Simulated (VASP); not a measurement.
# CaGaSiH (P3m1) in VASP: a series of runs

The runs below take CaGaSiH through single point, with LDA.

Everything below comes from runs of VASP 6.6.1. Logs are shortened: lines on timing, memory, paths and dates and some standing lists are left out, and cuts for length are marked.

## (1) The cell of the first run

It takes space group P3m1 (No. 156, trigonal). The conventional cell has a = 4.091 Å, b = 4.091 Å, c = 4.763 Å, α = 90.00°, β = 90.00°, γ = 120.00°. Ca (site symmetry 3m) has 3 H at 2.39 Å and 3 Si at 3.14 Å and 3 Ga at 3.17 Å within 3.2 Å. Ga (site symmetry 3m) has 1 H at 1.75 Å within 2.3 Å. Si (site symmetry 3m) has 3 Ga at 2.43 Å and 3 Ca at 3.14 Å and 6 H at 3.32 to 3.38 Å within 3.4 Å. Within 2.4 Å of H (site symmetry 3m) lie 1 Ga at 1.75 Å and 3 Ca at 2.39 Å.

## (2) Single point, LDA

Input file INCAR:

```
ALGO = Normal ; EDIFF = 1E-6
ENCUT = 500 ; GGA = CA
GGA_COMPAT = False ; ISIF = 2
ISMEAR = 0 ; LASPH = True
LCHARG = False ; LREAL = False
LWAVE = False ; NBANDS = 22
NELM = 120 ; PREC = Accurate
SIGMA = 0.01
```

Input file KPOINTS:

```
k-points
0
Gamma
  6 6 4
```

Input file POSCAR:

```
CaGaSiH
1.0
    4.0911000000      0.0000000000      0.0000000000
   -2.0455500000      3.5430000000      0.0000000000
    0.0000000000      0.0000000000      4.7628000000
Ca Ga Si H
1 1 1 1
Direct
    0.3333333333      0.6666666667      0.0000000000
    0.0000000000      0.0000000000      0.5568000000
    0.6666666667      0.3333333333      0.4337000000
    0.0000000000      0.0000000000      0.9250000000
```

Potentials or basis: VASP PAW LDA potentials, release 64 (Ca_sv, Ga_d, Si, H).

Started as:

```
> cat potpaw_LDA.64/Ca_sv/POTCAR potpaw_LDA.64/Ga_d/POTCAR potpaw_LDA.64/Si/POTCAR potpaw_LDA.64/H/POTCAR > POTCAR
> mpirun -np 1 vasp_std > vasp.out
```

OUTCAR:

```text
EDIFF = 1E-6
   ENCUT = 500
   GGA = CA
   ISIF = 2
   ISMEAR = 0
   LASPH = True
   LREAL = False
   NELM = 120
   PREC = Accurate

 ion  position               nearest neighbor table
   1  0.333  0.667  0.000-   3 3.14   3 3.14   3 3.14
   2  0.000  0.000  0.557-   4 1.75   3 2.43   3 2.43   3 2.43
   3  0.667  0.333  0.434-   2 2.43   2 2.43   2 2.43   1 3.14   1 3.14   1 3.14
   4  0.000  0.000  0.925-   2 1.75

  LATTYP: Found a hexagonal cell.
 ALAT       =     4.0911000000
 C/A-ratio  =     1.1641856713

  Lattice vectors:

 A1 = (   4.0911000000,   0.0000000000,   0.0000000000)
 A2 = (  -2.0455500000,   3.5430000000,   0.0000000000)
 A3 = (   0.0000000000,   0.0000000000,   4.7628000000)

Analysis of symmetry for initial positions (statically):
=====================================================================
 Subroutine PRICEL returns:
 Original cell was already a primitive cell.

 Routine SETGRP: Setting up the symmetry group for a
 hexagonal supercell.

 Subroutine GETGRP returns: Found  6 space group operations
 (whereof  6 operations were pure point group operations)
 out of a pool of 24 trial point group operations.

The static configuration has the point symmetry C_3v.

Analysis of symmetry for dynamics (positions and initial velocities):
=====================================================================
 Subroutine PRICEL returns:
 Original cell was already a primitive cell.

 Routine SETGRP: Setting up the symmetry group for a
 hexagonal supercell.

 Subroutine GETGRP returns: Found  6 space group operations
 (whereof  6 operations were pure point group operations)
 out of a pool of 24 trial point group operations.

The dynamic configuration has the point symmetry C_3v.

 Subroutine INISYM returns: Found  6 space group operations
 (whereof  6 operations are pure point group operations),
 and found     1 'primitive' translations

----------------------------------------------------------------------------------------

                                     Primitive cell

  volume of cell :      69.0357

  direct lattice vectors                    reciprocal lattice vectors
     4.091100000  0.000000000  0.000000000     0.244433038  0.141123342  0.000000000
    -2.045550000  3.543000000  0.000000000     0.000000000  0.282246684  0.000000000
     0.000000000  0.000000000  4.762800000     0.000000000  0.000000000  0.209960527

  length of vectors
     4.091100000  4.091103006  4.762800000     0.282246891  0.282246684  0.209960527

  position of ions in fractional coordinates (direct lattice)
     0.333333333  0.666666667  0.000000000
     0.000000000  0.000000000  0.556800000
     0.666666667  0.333333333  0.433700000
     0.000000000  0.000000000  0.925000000

  ion indices of the primitive-cell ions
   primitive index   ion index
                 1           1
                 2           2
                 3           3
                 4           4

----------------------------------------------------------------------------------------

 KPOINTS: k-points

Automatic generation of k-mesh.
 Grid dimensions read from file:
 generate k-points for:    6    6    4

 Generating k-lattice:

  Cartesian coordinates                     Fractional coordinates (reciprocal lattice)
     0.040738840  0.023520557  0.000000000     0.166666667 -0.000000000  0.000000000
     0.000000000  0.047041114  0.000000000     0.000000000  0.166666667  0.000000000
     0.000000000  0.000000000  0.052490132     0.000000000  0.000000000  0.250000000

  Length of vectors
     0.047041148  0.047041114  0.052490132

  Shift w.r.t. Gamma in fractional coordinates (k-lattice)
     0.000000000  0.000000000  0.000000000

 Subroutine IBZKPT returns following result:
 ===========================================

 Found     24 irreducible k-points:

 Following reciprocal coordinates:
            Coordinates               Weight
  0.000000  0.000000  0.000000      1.000000
  0.166667 -0.000000  0.000000      6.000000
  0.333333 -0.000000  0.000000      6.000000
  0.500000 -0.000000  0.000000      3.000000
  0.166667  0.166667  0.000000      6.000000
  0.333333  0.166667  0.000000     12.000000
[... 16 lines left out ...]
  0.333333  0.166667  0.500000     12.000000
  0.333333  0.333333  0.500000      2.000000
   k-points           NKPTS =     24   k-points in BZ     NKDIM =     24   number of bands    NBANDS=     22
   number of dos      NEDOS =    301   number of ions     NIONS =      4
   total plane-waves  NPLWV =  32400
   dimension x,y,z NGX =    30 NGY =   30 NGZ =   36
   dimension x,y,z NGXF=    60 NGYF=   60 NGZF=   72
   ions per type =               1   1   1   1
   NGX,Y,Z   is equivalent  to a cutoff of  12.19, 12.19, 12.57 a.u.
   NGXF,Y,Z  is equivalent  to a cutoff of  24.38, 24.38, 25.13 a.u.
 SYSTEM =  unknown system
   PREC   = accura    normal or accurate (medium, high low for compatibility)
   ISTART =      0    job   : 0-new  1-cont  2-samecut
   ICHARG =      2    charge: 1-file 2-atom 10-const
   ISPIN  =      1    spin polarized calculation?
   LNONCOLLINEAR =      F non collinear calculations
   LSORBIT =      F    spin-orbit coupling
   LASPH  =      T    aspherical Exc in radial PAW
   ENCUT  =  500.0 eV  36.75 Ry    6.06 a.u.   7.46  7.46  8.68*2*pi/ulx,y,z
   NELM   =    120;   NELMIN=  2; NELMDL= -5     # of ELM steps
   EDIFF  = 0.1E-05   stopping-criterion for ELM
   LREAL  =      F    real-space projection
   EDIFFG = 0.1E-04   stopping-criterion for IOM
   NSW    =      0    number of steps for IOM
   IBRION =     -1    ionic relax: 0-MD 1-quasi-New 2-CG
   NFREE  =      0    steps in history (QN), initial steepest desc. (CG)
   ISIF   =      2    stress and relaxation
   ISYM   =      2    0-nonsym 1-usesym 2-fastsym
   POTIM  = 0.5000    time-step for ionic-motion
   TEBEG  =    0.0;   TEEND  =   0.0 temperature during run
   PSTRESS=    0.0 pullay stress
   NELECT =      28.0000    total number of electrons
   NUPDOWN=      -1.0000    fix difference up-down
   EMIN   =  10.00;   EMAX   =-10.00  energy-range for DOS
   EFERMI =   0.00;   METHOD = LEGACY
   ISMEAR =     0;   SIGMA  =   0.01  broadening in eV -4-tet -1-fermi 0-gaus
   EFERMI_NEDOS =   21; number of points for ismear=-14 and -15
   IALGO  =     38    algorithm
   IMIX   =      4    mixing-type and parameters
     AMIX     =   0.40;   BMIX     =  1.00
     AMIX_MAG =   1.60;   BMIX_MAG =  1.00
  volume/ion in A,a.u.               =      17.26       116.47
  Fermi-wavevector in a.u.,A,eV,Ry     =   1.211815  2.289998 19.980094  1.468496
  Thomas-Fermi vector in A             =   2.347319
   LORBIT       =      0    0 simple, 1 ext, 2 COOP (PROOUT), +10 PAW based schemes
   GGA     = CA    functional components
   LHFCALC =     F    Hartree Fock is set to
   AEXX    =    0.0000 exact exchange contribution
   IVDW    =     0    specifies the selected vdW correction
   LEPSILON=     F    determine dielectric tensor
   LRPA    =     F    only Hartree local field effects (RPA)
 non-spin polarized calculation
 Gauss-broadening in eV      SIGMA  =   0.01
  energy-cutoff  :      500.00
  volume of cell :       69.04
 maximum number of plane-waves:      1770
 NGX is ok and might be reduce to    30
   NGX = 15   NGY = 15   NGZ = 17

 number of electron      28.0000001 magnetization

 Free energy of the ion-electron system (eV)
  ---------------------------------------------------
  ext. energy  EPLUGINS =         0.00000000
  ---------------------------------------------------
  free energy    TOTEN  =       -17.01150274 eV

  energy without entropy =      -17.01150274  energy(sigma->0) =      -17.01150274

 E-fermi :   4.8641     XC(G=0): -10.0773

 val. band max:        4.8216943684   @ k =   0.0000   0.0000   0.5000
 cond. band min:       4.9310120946   @ k =   0.5000  -0.0000   0.0000
 fundamental gap:      0.1093177262
 Fermi energy:         4.8641058838

 k-point     1 :       0.0000    0.0000    0.0000
  band No.  band energies     occupation
      1     -36.1088      2.00000
      2     -17.4902      2.00000
      3     -17.3722      2.00000
      4     -17.3722      2.00000
      5     -10.5227      2.00000
      6     -10.4630      2.00000
[... 14 lines left out ...]
     21       8.3338      0.00000
     22       8.3338      0.00000

 k-point     2 :       0.1667   -0.0000    0.0000
  band No.  band energies     occupation
      1     -36.1072      2.00000
      2     -17.4868      2.00000
      3     -17.3969      2.00000
      4     -17.3773      2.00000
      5     -10.5176      2.00000
      6     -10.4661      2.00000
[... 14 lines left out ...]
     21       9.4112      0.00000
     22       9.4780      0.00000

 k-point     3 :       0.3333   -0.0000    0.0000
  band No.  band energies     occupation
      1     -36.1040      2.00000
      2     -17.4800      2.00000
      3     -17.4453      2.00000
      4     -17.3875      2.00000
      5     -10.5090      2.00000
      6     -10.4716      2.00000
[... 14 lines left out ...]
     21      10.2821      0.00000
     22      10.8706      0.00000

 k-point     4 :       0.5000   -0.0000    0.0000
  band No.  band energies     occupation
      1     -36.1024      2.00000
      2     -17.4768      2.00000
      3     -17.4690      2.00000
      4     -17.3926      2.00000
      5     -10.5062      2.00000
      6     -10.4734      2.00000
[... 14 lines left out ...]
     21      10.6193      0.00000
     22      11.8011      0.00000

 k-point     5 :       0.1667    0.1667    0.0000
  band No.  band energies     occupation
      1     -36.1048      2.00000
      2     -17.4817      2.00000
      3     -17.4287      2.00000
      4     -17.3896      2.00000
      5     -10.5099      2.00000
      6     -10.4707      2.00000
[... 417 lines left out ...]
 k-point    22 :       0.1667    0.1667    0.5000
  band No.  band energies     occupation
      1     -36.1044      2.00000
      2     -17.4969      2.00000
      3     -17.4260      2.00000
      4     -17.3885      2.00000
      5     -10.5006      2.00000
      6     -10.4708      2.00000
[... 14 lines left out ...]
     21       9.7557      0.00000
     22      10.0495      0.00000

 k-point    23 :       0.3333    0.1667    0.5000
  band No.  band energies     occupation
      1     -36.1020      2.00000
      2     -17.4896      2.00000
      3     -17.4535      2.00000
      4     -17.4038      2.00000
      5     -10.4935      2.00000
      6     -10.4731      2.00000
[... 14 lines left out ...]
     21       9.5709      0.00000
     22      10.8519      0.00000

 k-point    24 :       0.3333    0.3333    0.5000
  band No.  band energies     occupation
      1     -36.1012      2.00000
      2     -17.4871      2.00000
      3     -17.4425      2.00000
      4     -17.4292      2.00000
      5     -10.4848      2.00000
      6     -10.4762      2.00000
[... 14 lines left out ...]
     21      10.5941      0.00000
     22      11.1064      0.00000

------------------------ aborting loop because EDIFF is reached ----------------------------------------

  FORCE on cell =-STRESS in cart. coord.  units (eV):
  Direction    XX          YY          ZZ          XY          YZ          ZX
  --------------------------------------------------------------------------------------
  -------------------------------------------------------------------------------------
  Total       -1.9325612     -1.9325650     -1.7390392      0.0000000      0.0000000      0.0000000
  in kB      -44.8508050    -44.8508929    -40.3595542      0.0000000      0.0000000      0.0000000
  external PRESSURE =     -43.3537507 kB  Pullay stress =       0.0000000 kB

 VOLUME and BASIS-vectors are now :
 -----------------------------------------------------------------------------
  energy-cutoff  :      500.00
  volume of cell :       69.04
      direct lattice vectors                 reciprocal lattice vectors
     4.091100000  0.000000000  0.000000000     0.244433038  0.141123342  0.000000000
    -2.045550000  3.543000000  0.000000000     0.000000000  0.282246684  0.000000000
     0.000000000  0.000000000  4.762800000     0.000000000  0.000000000  0.209960527

 POSITION                                       TOTAL-FORCE (eV/Angst)
 -----------------------------------------------------------------------------------
     -0.00000      2.36200      0.00000         0.000000     -0.000000     -0.039116
      0.00000      0.00000      2.65193        -0.000000      0.000000      0.012221
      2.04555      1.18100      2.06563        -0.000000     -0.000000      0.041320
      0.00000      0.00000      4.40559         0.000000     -0.000000     -0.014425
 -----------------------------------------------------------------------------------
    total drift:                               -0.000000     -0.000039      0.000059

  FREE ENERGIE OF THE ION-ELECTRON SYSTEM (eV)
  ---------------------------------------------------
  free  energy   TOTEN  =       -17.0115027422 eV

  energy  without entropy=      -17.0115027422  energy(sigma->0) =      -17.01150274
```

It took 31 s on 1 thread of Intel Xeon 8481C, shared host; peak memory 0.19 GiB.

Results:

| Quantity | Value |
| --- | --- |
| Free energy | -17.0115 eV |
| Pressure | -4.3 GPa |
| Largest force | 0.041 eV/Å |
| Band gap on the k mesh | 0.11 eV (least direct gap 1.25 eV) |

Forces on the atoms (eV/Å):
```
Ca   0.000  0.000 -0.039
Ga   0.000  0.000  0.012
Si   0.000  0.000  0.041
H    0.000  0.000 -0.014
```

Stress tensor (GPa, compression positive):
```
-4.49  0.00  0.00
 0.00 -4.49  0.00
 0.00  0.00 -4.04
```

Caveat: the cell stands under tension. A k mesh can miss the band edges.

## (3) Single point, LDA

Input file INCAR:

```
SYSTEM = CaGaSiH
PREC = Accurate ; ENCUT = 500
EDIFF = 1E-6 ; ISMEAR = 0
SIGMA = 0.01 ; LREAL = .False.
LASPH = .True. ; NELM = 120
ALGO = Normal ; ISIF = 2
LWAVE = .False. ; LCHARG = .True.
LELF = .True. ; LVHAR = .True.
NBANDS = 22 ; GGA_COMPAT = .False.
```

Input file KPOINTS:

```
regular mesh
0
Gamma
  6 6 4
  0 0 0
```

POSCAR is that of step 2.

Potentials or basis: VASP PAW LDA potentials, release 64 (Ca_sv, Ga_d, Si, H).

Started as:

```
> cat potpaw_LDA.64/Ca_sv/POTCAR potpaw_LDA.64/Ga_d/POTCAR potpaw_LDA.64/Si/POTCAR potpaw_LDA.64/H/POTCAR > POTCAR
> mpirun -np 1 vasp_std > vasp.out
```

Run time: 36 s. Hardware: 1 thread of Intel Xeon 8481C, shared host; peak memory 0.18 GiB.

It converged, with:

| Quantity | Value |
| --- | --- |
| Free energy | -17.0115 eV |
| Pressure | -4.3 GPa |
| Largest force | 0.041 eV/Å |
| Band gap on the k mesh | 0.11 eV (least direct gap 1.25 eV) |

Forces in eV/Å, atoms in the order of the input:
```
Ca   0.000  0.000 -0.039
Ga   0.000  0.000  0.012
Si   0.000  0.000  0.041
H    0.000  0.000 -0.014
```

Stress tensor (GPa, compression positive):
```
-4.49  0.00  0.00
 0.00 -4.49  0.00
 0.00  0.00 -4.04
```

Levels at points of the mesh, in eV from the valence-band top:
```tsv
k point	band 11	band 12	band 13	band 14	band 15	band 16	band 17	band 18
(0.00, 0.00, 0.00)	-4.77	-2.35	-0.91	-0.91	0.91	2.78	2.78	3.27
(0.50, 0.00, 0.00)	-7.32	-3.51	-2.08	-1.14	0.11	1.25	2.22	2.40
(0.00, 0.00, 0.50)	-6.90	-0.35	-0.35	0.00	1.25	1.25	1.25	2.17
(0.50, 0.00, 0.50)	-6.80	-5.03	-2.29	-2.29	1.01	2.37	3.43	4.06
```

Caveat: the cell stands under tension. A k mesh can miss the band edges.
